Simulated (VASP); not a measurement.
Ta:

```
Ta
1.0
    -1.65128    1.65128    1.65128
     1.65128   -1.65128    1.65128
     1.65128    1.65128   -1.65128
Ta
1
Cartesian
  0.0000 0.0000 0.0000
```

| Property | Result |
| --- | --- |
| Program | VASP 6.6.1 |
| Task | relaxation of cell and atoms |
| Functional | LDA |
| Potentials or basis | VASP PAW LDA potentials, release 64 (Ta_pv) |
| Cutoff | 500 eV |
| k mesh | 18 × 18 × 18 |
| Occupations | gaussian, width 0.2 eV |
| Spin | no spin polarisation |

At the start: pressure -8.4 GPa; volume 18.01 Å³/atom.

Question: Where does the relaxation end?

Answer: Over 7 steps the energy falls by 19.7 meV/atom and the volume is 17.28 Å³/atom (-4.0 %); space group Im-3m (No. 229, to 0.1 Å) before and after.

Step by step:
| step | energy change (eV) | largest force (eV/Å) | pressure (GPa) | volume (Å³) |
| --- | --- | --- | --- | --- |
| 1 | 0.0000 | 0.0000 | -8.35 | 18.01 |
| 2 | 0.1007 | 0.0000 | 25.94 | 15.67 |
| 3 | -0.0196 | 0.0000 | -0.34 | 17.31 |
| 4 | -0.0197 | 0.0000 | -0.03 | 17.28 |
| 5 | -0.0197 | 0.0000 | 0.15 | 17.27 |
| 6 | -0.0196 | 0.0000 | -0.29 | 17.30 |
| 7 | -0.0197 | 0.0000 | 0.00 | 17.28 |

Final structure:
```
Ta
1.0
    -1.62869    1.62869    1.62869
     1.62869   -1.62869    1.62869
     1.62869    1.62869   -1.62869
Ta
1
Direct
  0.00000 0.00000 0.00000
```

Run time: the LDA cell relaxation behind this took 85 s of wall time on one MPI rank of Intel Xeon (Emerald Rapids). The command was `mpirun -np 1 vasp_std > vasp.out`. The host was shared, so the time is rough.
